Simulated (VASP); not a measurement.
# TiTe (Fm-3m) in VASP: further runs

TiTe is run at these levels: PBE; tasks: relaxation of cell and atoms, single point.

Everything below comes from runs of VASP 6.6.1. Logs are shortened: lines on timing, memory, paths and dates and some standing lists are left out, and cuts for length are marked.

### 1 The cell of the first run

It takes space group Fm-3m (No. 225, cubic). The conventional cell has a = 6.119 Å, b = 6.119 Å, c = 6.119 Å, α = 90.00°, β = 90.00°, γ = 90.00°. Within 4.0 Å of Ti (site symmetry m-3m) lie 6 Te at 3.06 Å. Within 4.0 Å of Te (site symmetry m-3m) lie 6 Ti at 3.06 Å.

### 2 Relaxation of cell and atoms, PBE, collinear spin

Input file INCAR:

```
  ALGO = Normal
  EDIFF = 1E-7
  EDIFFG = -0.01
  ENCUT = 500
  GGA = PE
  GGA_COMPAT = F
  IBRION = 2
  ISIF = 3
  ISMEAR = -1
  ISPIN = 2
  LASPH = T
  LCHARG = F
  LMAXMIX = 4
  LORBIT = 11
  LREAL = F
  LWAVE = F
  MAGMOM = 1.6 0
  NELM = 200
  NELMIN = 4
  NSW = 60
  PREC = Accurate
  SIGMA = 0.1
```

Input file KPOINTS:

```
k-points
0
Gamma
  5 5 5
```

Input file POSCAR:

```
TiTe
1.0
    0.0000000000      3.0596036000      3.0596036000
    3.0596036000      0.0000000000      3.0596036000
    3.0596036000      3.0596036000      0.0000000000
Ti Te
1 1
Direct
    0.0000000000      0.0000000000      0.0000000000
    0.5000000000      0.5000000000      0.5000000000
```

Potentials or basis: VASP PAW PBE potentials, release 64 (Ti_sv, Te).

The run is started by

```console
> cat potpaw_PBE.64/Ti_sv/POTCAR potpaw_PBE.64/Te/POTCAR > POTCAR
> mpirun -np 1 vasp_std > vasp.out
```

OUTCAR:

```text
EDIFF = 1E-7
   EDIFFG = -0.01
   ENCUT = 500
   GGA = PE
   IBRION = 2
   ISIF = 3
   ISMEAR = -1
   ISPIN = 2
   LASPH = T
   LORBIT = 11
   LREAL = F
   NELM = 200
   NELMIN = 4
   NSW = 60
   PREC = Accurate

 ion  position               nearest neighbor table
   1  0.000  0.000  0.000-   2 3.06   2 3.06   2 3.06   2 3.06   2 3.06   2 3.06
   2  0.500  0.500  0.500-   1 3.06   1 3.06   1 3.06   1 3.06   1 3.06   1 3.06

  LATTYP: Found a face centered cubic cell.
 ALAT       =     6.1192072000

  Lattice vectors:

 A1 = (   0.0000000000,   3.0596036000,   3.0596036000)
 A2 = (   3.0596036000,   0.0000000000,   3.0596036000)
 A3 = (   3.0596036000,   3.0596036000,   0.0000000000)

Analysis of symmetry for initial positions (statically):
=====================================================================
 Subroutine PRICEL returns:
 Original cell was already a primitive cell.

 Routine SETGRP: Setting up the symmetry group for a
 face centered cubic supercell.

 Subroutine GETGRP returns: Found 48 space group operations
 (whereof 48 operations were pure point group operations)
 out of a pool of 48 trial point group operations.

The static configuration has the point symmetry O_h .

Analysis of symmetry for dynamics (positions and initial velocities):
=====================================================================
 Subroutine PRICEL returns:
 Original cell was already a primitive cell.

 Routine SETGRP: Setting up the symmetry group for a
 face centered cubic supercell.

 Subroutine GETGRP returns: Found 48 space group operations
 (whereof 48 operations were pure point group operations)
 out of a pool of 48 trial point group operations.

The dynamic configuration has the point symmetry O_h .

Analysis of structural, dynamic, and magnetic symmetry:
=====================================================================
 Subroutine PRICEL returns:
 Original cell was already a primitive cell.

 Routine SETGRP: Setting up the symmetry group for a
 face centered cubic supercell.

 Subroutine GETGRP returns: Found 48 space group operations
 (whereof 48 operations were pure point group operations)
 out of a pool of 48 trial point group operations.

The overall configuration has the point symmetry O_h .

 Subroutine INISYM returns: Found 48 space group operations
 (whereof 48 operations are pure point group operations),
 and found     1 'primitive' translations

----------------------------------------------------------------------------------------

                                     Primitive cell

  volume of cell :      57.2830

  direct lattice vectors                    reciprocal lattice vectors
     0.000000000  3.059603600  3.059603600    -0.163419863  0.163419863  0.163419863
[... 80 lines left out ...]
   TEBEG  =    0.0;   TEEND  =   0.0 temperature during run
   PSTRESS=    0.0 pullay stress
   NELECT =      18.0000    total number of electrons
   NUPDOWN=      -1.0000    fix difference up-down
   EMIN   =  10.00;   EMAX   =-10.00  energy-range for DOS
   EFERMI =   0.00;   METHOD = LEGACY
   ISMEAR =    -1;   SIGMA  =   0.10  broadening in eV -4-tet -1-fermi 0-gaus
   EFERMI_NEDOS =   21; number of points for ismear=-14 and -15
   IALGO  =     38    algorithm
   IMIX   =      4    mixing-type and parameters
     AMIX     =   0.40;   BMIX     =  1.00
     AMIX_MAG =   1.60;   BMIX_MAG =  1.00
  volume/ion in A,a.u.               =      28.64       193.28
  Fermi-wavevector in a.u.,A,eV,Ry     =   1.112988  2.103242 16.854114  1.238742
  Thomas-Fermi vector in A             =   2.249568
   LORBIT       =     11    0 simple, 1 ext, 2 COOP (PROOUT), +10 PAW based schemes
   GGA     = PE    functional components
   LHFCALC =     F    Hartree Fock is set to
   AEXX    =    0.0000 exact exchange contribution
   IVDW    =     0    specifies the selected vdW correction
   LEPSILON=     F    determine dielectric tensor
   LRPA    =     F    only Hartree local field effects (RPA)
 conjugate gradient relaxation of ions
 spin polarized calculation
  energy-cutoff  :      500.00
  volume of cell :       57.28
 maximum number of plane-waves:      1470
   NGX = 15   NGY = 15   NGZ = 15

--------------------------------------- Ionic step        1  -------------------------------------------

 number of electron      17.9999993 magnetization       1.9027936

 Free energy of the ion-electron system (eV)
  ---------------------------------------------------
  ext. energy  EPLUGINS =         0.00000000
  ---------------------------------------------------
  free energy    TOTEN  =       -11.42362027 eV

  energy without entropy =      -11.28191987  energy(sigma->0) =      -11.35277007

 E-fermi :   6.4714     XC(G=0):  -9.4496

 val. band max:        6.4708332357   @ k =   0.4000   0.2000   0.0000
 cond. band min:       6.4902293733   @ k =   0.4000   0.4000   0.0000
 fundamental gap:      0.0193961376
 Fermi energy:         6.4714183597

 spin component 1

 k-point     1 :       0.0000    0.0000    0.0000
  band No.  band energies     occupation
      1     -51.5763      1.00000
      2     -27.8698      1.00000
      3     -27.8698      1.00000
      4     -27.8698      1.00000
      5      -5.9168      1.00000
      6       5.1324      1.00000
      7       5.1324      1.00000
      8       5.1324      1.00000
      9       5.7180      0.99947
     10       5.7180      0.99947
     11       5.7181      0.99947
[... 544 lines left out ...]
--------------------------------------- Ionic step        7  -------------------------------------------

 number of electron      18.0000003 magnetization      -0.0000003

 Free energy of the ion-electron system (eV)
  ---------------------------------------------------
  ext. energy  EPLUGINS =         0.00000000
  ---------------------------------------------------
  free energy    TOTEN  =       -11.70134233 eV

  energy without entropy =      -11.60569733  energy(sigma->0) =      -11.65351983

 E-fermi :   9.2378     XC(G=0): -10.5729

 val. band max:        9.1120386020   @ k =   0.2000   0.0000   0.0000
 cond. band min:       9.2488625738   @ k =   0.4000   0.4000   0.0000
 fundamental gap:      0.1368239718
 Fermi energy:         9.2377529489

 spin component 1

 k-point     1 :       0.0000    0.0000    0.0000
  band No.  band energies     occupation
      1     -48.4534      1.00000
      2     -24.7475      1.00000
      3     -24.7475      1.00000
      4     -24.7475      1.00000
      5      -4.4713      1.00000
      6       7.9282      1.00000
      7       7.9282      1.00000
      8       7.9282      1.00000
      9       8.5076      0.99933
     10       8.5076      0.99933
     11       8.5076      0.99933
[... 356 lines left out ...]
  FREE ENERGIE OF THE ION-ELECTRON SYSTEM (eV)
  ---------------------------------------------------
  free  energy   TOTEN  =       -11.7013423332 eV

  energy  without entropy=      -11.6056973285  energy(sigma->0) =      -11.65351983

 reached required accuracy - stopping structural energy minimisation

 total charge

# of ion       s       p       d       tot
------------------------------------------
    1        2.128   6.060   2.008  10.197
    2        1.334   2.108   0.069   3.511
--------------------------------------------------
tot          3.463   8.168   2.077  13.708

 magnetization (x)

# of ion       s       p       d       tot
------------------------------------------
    1       -0.000  -0.000  -0.000  -0.000
    2        0.000   0.000  -0.000   0.000
--------------------------------------------------
tot         -0.000   0.000  -0.000  -0.000
```

Wall time 1.8 min (1 thread of Intel Xeon (Emerald Rapids), shared host); peak memory 0.22 GiB.

What came out:

| Item | Value |
| --- | --- |
| Free energy | -11.7013 eV |
| Relaxed volume | 22.62 Å³/atom |
| Relaxed cell | a = 4.000 Å, b = 4.000 Å, c = 4.000 Å, α = 60.00°, β = 60.00°, γ = 60.00° |
| Space group after relaxing (to 0.1 Å) | Fm-3m (No. 225) |
| Energy gained by relaxing | 138.9 meV/atom |
| Ionic steps | 7 |
| Pressure after relaxing | 0.0 GPa |
| Band gap on the k mesh | zero (filled and empty bands overlap) |
| Net moment | 0.00 μB per cell |
| Valence electrons inside the program's atomic spheres | Ti 10.20; Te 3.51 |

Step by step:
```
step  energy change (eV)  largest force (eV/Å)  pressure (GPa)  volume (Å³)
   1              0.0000                0.0000           -7.35        57.28
   2             -0.2612                0.0000           -2.80        47.07
   3             -0.2435                0.0000            4.80        42.84
   4             -0.2776                0.0000           -0.22        45.38
   5             -0.2777                0.0000            0.14        45.16
   6             -0.2777                0.0000           -0.09        45.30
   7             -0.2777                0.0000            0.00        45.24
```

Final structure:
```
CELL_PARAMETERS angstrom
0.00000 2.82818 2.82818
2.82818 0.00000 2.82818
2.82818 2.82818 0.00000
ATOMIC_POSITIONS crystal
Ti 0.00000 0.00000 0.00000
Te 0.50000 0.50000 0.50000
```

Levels at points of the mesh, in eV from the Fermi level:
Spin up:
```
           k point  band 7  band 8  band 9  band 10  band 11  band 12
(0.00, 0.00, 0.00)   -1.31   -1.31   -0.73    -0.73    -0.73    -0.44
```
Spin down:
```csv
k point,band 7,band 8,band 9,band 10,band 11,band 12
"(0.00, 0.00, 0.00)",-1.31,-1.31,-0.73,-0.73,-0.73,-0.44
```

Caveat: the volume moved by over 15 % at a fixed basis, so the end points are rough; spin-orbit coupling is left out, which moves the levels of the heavy elements.

### 3 Single point, PBE, collinear spin

Input file INCAR:

```
SYSTEM = TiTe
ALGO     = Normal         ! electronic algorithm
EDIFF    = 1E-6           ! SCF threshold, eV
ENCUT    = 500            ! plane-wave cutoff, eV
GGA      = PE             ! functional
GGA_COMPAT= .FALSE.      
ISIF     = 2              ! what is computed and relaxed
ISMEAR   = -1             ! smearing method
ISPIN    = 2              ! spin polarisation
LASPH    = .TRUE.         ! aspherical terms in the spheres
LCHARG   = .FALSE.        ! write CHGCAR
LMAXMIX  = 4              ! l up to which the mixer works
LORBIT   = 11             ! projections on sites
LREAL    = .FALSE.        ! projectors in reciprocal space
LWAVE    = .FALSE.        ! write WAVECAR
MAGMOM   = 2 0            ! initial moments
NBANDS   = 20             ! bands
NELM     = 200            ! most SCF steps
PREC     = Accurate       ! precision mode
SIGMA    = 0.1            ! smearing width, eV
```

Input file KPOINTS:

```
k-points
0
G
  7 7 7
  0 0 0
```

POSCAR is that of step 2.

Potentials or basis: VASP PAW PBE potentials, release 64 (Ti_sv, Te).

The run is started by

```console
> cat potpaw_PBE.64/Ti_sv/POTCAR potpaw_PBE.64/Te/POTCAR > POTCAR
> mpirun -np 1 vasp_std > vasp.out
```

Run time: 67 s. Hardware: 1 thread of Intel Xeon (Emerald Rapids), shared host; peak memory 0.21 GiB.

Results (log left out):

| Item | Value |
| --- | --- |
| Free energy | -11.4252 eV |
| Pressure | -7.2 GPa |
| Net moment | 1.93 μB per cell |
| Site moments | Ti +1.55; Te -0.06 μB |
| Valence electrons inside the program's atomic spheres | Ti 10.08; Te 3.41 |

Levels at points of the mesh, in eV from the Fermi level:
Spin up:
| k point | band 7 | band 8 | band 9 | band 10 | band 11 | band 12 | band 13 | band 14 |
| --- | --- | --- | --- | --- | --- | --- | --- | --- |
| (0.00, 0.00, 0.00) | -1.33 | -1.33 | -0.75 | -0.75 | -0.75 | -0.29 | -0.29 | 1.30 |
Spin down:
```tsv
k point	band 4	band 5	band 6	band 7	band 8	band 9	band 10	band 11	band 12	band 13
(0.00, 0.00, 0.00)	-32.82	-12.34	-1.35	-1.35	-1.35	0.60	0.60	0.76	0.76	0.76
```

Caveat: the cell stands under tension; spin-orbit coupling is left out, which moves the levels of the heavy elements.

The gap in the log of VASP goes by the Fermi energy; the results here count the filled bands.